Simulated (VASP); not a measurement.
Runs of VASP 6.6.1 on ZnS (rocksalt type). The structure is that of space group Fm-3m (No. 225), or close to it. The cells are those of the table. 

| cell | gap on the mesh (eV) | pressure (GPa) |
| --- | --- | --- |
| a = 3.260 Å, angles 60.0°, 2 atoms | none | 40.4 |
| a = 3.148 Å, angles 60.0°, 2 atoms | none | (a) |
| a = 2.877 Å, angles 60.0°, 2 atoms | none | 246.1 |
| a = 3.365 Å, angles 60.0°, 2 atoms | none | 18.9 |

Alike in all rows: task single point; level LDA; potentials or basis VASP PAW LDA potentials, release 64 (Zn, S); no spin polarisation; k mesh 16 × 16 × 16; smearing fermi-dirac 0.08 eV.

Fill in the values left out.

(a) 74.9.

Caveats: the cell stands under pressure; semilocal functionals underestimate gaps, and a narrow one can read as zero.

A gap of «none» marks levels without a gap at the run's occupations.

Cost: 4 timed runs behind this (LDA single point; inputs of 2 atoms) took 52 s to 1.8 min of wall time each, on one MPI rank of Intel Xeon 8259CL. Launch command: `mpirun -np 1 vasp_std > vasp.out`. The hosts were shared with other jobs, which can slow a run.
